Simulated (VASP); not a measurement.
# W (Im-3m) in VASP: single point with PBE

Aim: the single point of W with PBE.

All numbers are computed with VASP 6.6.1; they aren't measurements. Logs are shortened: lines on timing, memory, paths and dates and some standing lists are left out, and cuts for length are marked.

### Step 1. The cell of the first run

It takes space group Im-3m (No. 229, cubic). Conventional cell: a = 3.276 Å, b = 3.276 Å, c = 3.276 Å, α = 90.00°, β = 90.00°, γ = 90.00°. W (site symmetry m-3m) has 14 W at 2.84 to 3.28 Å within 3.7 Å.

### Step 2. Single point, PBE (17.58 Å³/atom)

The input, INCAR:

```
PREC     = Accurate       # precision mode
ENCUT    = 500            # plane-wave cutoff, eV
EDIFF    = 1E-6           # SCF threshold, eV
ISMEAR   = 0              # smearing method
SIGMA    = 0.1            # smearing width, eV
LREAL    = False          # projectors in reciprocal space
LASPH    = True           # aspherical terms in the spheres
NELM     = 120            # most SCF steps
ALGO     = Normal         # electronic algorithm
ISIF     = 2              # what is computed and relaxed
LWAVE    = False          # write WAVECAR
LCHARG   = False          # write CHGCAR
GGA      = PE             # functional
NBANDS   = 13             # bands
GGA_COMPAT= False
```

The input, KPOINTS:

```
Automatic mesh
0
Gamma
  18 18 18
```

The input, POSCAR:

```
W
1.0
   -1.6381272754      1.6381272754      1.6381272754
    1.6381272754     -1.6381272754      1.6381272754
    1.6381272754      1.6381272754     -1.6381272754
W
1
Direct
    0.0000000000      0.0000000000      0.0000000000
```

Potentials or basis: VASP PAW PBE potentials, release 64 (W_sv).

Launch:

```bash
$ cat potpaw_PBE.64/W_sv/POTCAR > POTCAR
$ mpirun -np 1 vasp_std > vasp.out
```

OUTCAR:

```text
PREC = Accurate
   ENCUT = 500
   EDIFF = 1E-6
   ISMEAR = 0
   LREAL = False
   LASPH = True
   NELM = 120
   ISIF = 2
   GGA = PE

 ion  position               nearest neighbor table
   1  0.000  0.000  0.000-

  LATTYP: Found a body centered cubic cell.
 ALAT       =     3.2762545508

  Lattice vectors:

 A1 = (  -1.6381272754,   1.6381272754,   1.6381272754)
 A2 = (   1.6381272754,  -1.6381272754,   1.6381272754)
 A3 = (   1.6381272754,   1.6381272754,  -1.6381272754)

Analysis of symmetry for initial positions (statically):
=====================================================================
 Subroutine PRICEL returns:
 Original cell was already a primitive cell.

 Routine SETGRP: Setting up the symmetry group for a
 body centered cubic supercell.

 Subroutine GETGRP returns: Found 48 space group operations
 (whereof 48 operations were pure point group operations)
 out of a pool of 48 trial point group operations.

The static configuration has the point symmetry O_h .

Analysis of symmetry for dynamics (positions and initial velocities):
=====================================================================
 Subroutine PRICEL returns:
 Original cell was already a primitive cell.

 Routine SETGRP: Setting up the symmetry group for a
 body centered cubic supercell.

 Subroutine GETGRP returns: Found 48 space group operations
 (whereof 48 operations were pure point group operations)
 out of a pool of 48 trial point group operations.

The dynamic configuration has the point symmetry O_h .

 Subroutine INISYM returns: Found 48 space group operations
 (whereof 48 operations are pure point group operations),
 and found     1 'primitive' translations

----------------------------------------------------------------------------------------

                                     Primitive cell

  volume of cell :      17.5834

  direct lattice vectors                    reciprocal lattice vectors
    -1.638127275  1.638127275  1.638127275     0.000000000  0.305226589  0.305226589
     1.638127275 -1.638127275  1.638127275     0.305226589  0.000000000  0.305226589
     1.638127275  1.638127275 -1.638127275     0.305226589  0.305226589  0.000000000

  length of vectors
     2.837319670  2.837319670  2.837319670     0.431655581  0.431655581  0.431655581

  position of ions in fractional coordinates (direct lattice)
     0.000000000  0.000000000  0.000000000

  ion indices of the primitive-cell ions
   primitive index   ion index
                 1           1
[... 80 lines left out ...]
   POTIM  = 0.5000    time-step for ionic-motion
   TEBEG  =    0.0;   TEEND  =   0.0 temperature during run
   PSTRESS=    0.0 pullay stress
   NELECT =      14.0000    total number of electrons
   NUPDOWN=      -1.0000    fix difference up-down
   EMIN   =  10.00;   EMAX   =-10.00  energy-range for DOS
   EFERMI =   0.00;   METHOD = LEGACY
   ISMEAR =     0;   SIGMA  =   0.10  broadening in eV -4-tet -1-fermi 0-gaus
   EFERMI_NEDOS =   21; number of points for ismear=-14 and -15
   IALGO  =     38    algorithm
   IMIX   =      4    mixing-type and parameters
     AMIX     =   0.40;   BMIX     =  1.00
     AMIX_MAG =   1.60;   BMIX_MAG =  1.00
  volume/ion in A,a.u.               =      17.58       118.66
  Fermi-wavevector in a.u.,A,eV,Ry     =   1.517341  2.867359 31.325017  2.302324
  Thomas-Fermi vector in A             =   2.626609
   LORBIT       =      0    0 simple, 1 ext, 2 COOP (PROOUT), +10 PAW based schemes
   GGA     = PE    functional components
   LHFCALC =     F    Hartree Fock is set to
   AEXX    =    0.0000 exact exchange contribution
   IVDW    =     0    specifies the selected vdW correction
   LEPSILON=     F    determine dielectric tensor
   LRPA    =     F    only Hartree local field effects (RPA)
 non-spin polarized calculation
 Gauss-broadening in eV      SIGMA  =   0.10
  energy-cutoff  :      500.00
  volume of cell :       17.58
 maximum number of plane-waves:       468
 NGX is ok and might be reduce to    24

 number of electron      14.0000000 magnetization

 Free energy of the ion-electron system (eV)
  ---------------------------------------------------
  ext. energy  EPLUGINS =         0.00000000
  ---------------------------------------------------
  free energy    TOTEN  =       -12.84891572 eV

  energy without entropy =      -12.84457634  energy(sigma->0) =      -12.84674603

 E-fermi :   9.9911     XC(G=0): -13.0628

 val. band max:        9.9893327166   @ k =  -0.1667   0.1667   0.0556
 cond. band min:       9.9941758338   @ k =  -0.2778   0.3333   0.2222
 fundamental gap:      0.0048431173
 Fermi energy:         9.9911281937

 k-point     1 :       0.0000    0.0000    0.0000
  band No.  band energies     occupation
      1     -64.3312      2.00000
      2     -28.0206      2.00000
      3     -28.0206      2.00000
      4     -28.0206      2.00000
      5       0.9473      2.00000
      6       8.9300      2.00000
      7       8.9300      2.00000
      8       8.9300      2.00000
      9      12.0162      0.00000
     10      12.0162      0.00000
     11      24.2698      0.00000
     12      24.2698      0.00000
     13      24.2698      0.00000
[... 354 lines left out ...]
  band No.  band energies     occupation
      1     -64.2473      2.00000
      2     -28.8721      2.00000
      3     -28.3446      2.00000
      4     -28.0632      2.00000
      5       4.7403      2.00000
      6       7.0249      2.00000
      7       9.3049      2.00000
      8      11.7695      0.00000
      9      12.8976      0.00000
     10      15.5537      0.00000
     11      19.4941      0.00000
     12      22.0487      0.00000
     13      25.3342      0.00000

 [... further k-points ...]

------------------------ aborting loop because EDIFF is reached ----------------------------------------

  FORCE on cell =-STRESS in cart. coord.  units (eV):
  Direction    XX          YY          ZZ          XY          YZ          ZX
  --------------------------------------------------------------------------------------
  -------------------------------------------------------------------------------------
  Total       -2.3560502     -2.3560502     -2.3560502     -0.0000000      0.0000000     -0.0000000
  in kB     -214.6803039   -214.6803039   -214.6803039     -0.0000000      0.0000000     -0.0000000
  external PRESSURE =    -214.6803039 kB  Pullay stress =       0.0000000 kB

 VOLUME and BASIS-vectors are now :
 -----------------------------------------------------------------------------
  energy-cutoff  :      500.00
  volume of cell :       17.58
      direct lattice vectors                 reciprocal lattice vectors
    -1.638127275  1.638127275  1.638127275     0.000000000  0.305226589  0.305226589
     1.638127275 -1.638127275  1.638127275     0.305226589  0.000000000  0.305226589
     1.638127275  1.638127275 -1.638127275     0.305226589  0.305226589  0.000000000

 POSITION                                       TOTAL-FORCE (eV/Angst)
 -----------------------------------------------------------------------------------
      0.00000      0.00000      0.00000         0.000000      0.000000      0.000000
 -----------------------------------------------------------------------------------
    total drift:                                0.000000     -0.000000     -0.000000

  FREE ENERGIE OF THE ION-ELECTRON SYSTEM (eV)
  ---------------------------------------------------
  free  energy   TOTEN  =       -12.8489157168 eV

  energy  without entropy=      -12.8445763424  energy(sigma->0) =      -12.84674603
```

It took 28 s on 1 thread of Intel Xeon 8481C, shared host; peak memory 0.17 GiB.

Results:

```
Free energy            : -12.8489 eV
Pressure               : -21.5 GPa
Band gap on the k mesh : zero (bands 7 and 8 overlap by 5.52 eV)
```

Caveat: the cell stands under tension; spin-orbit coupling is left out, which moves the levels of the heavy elements.
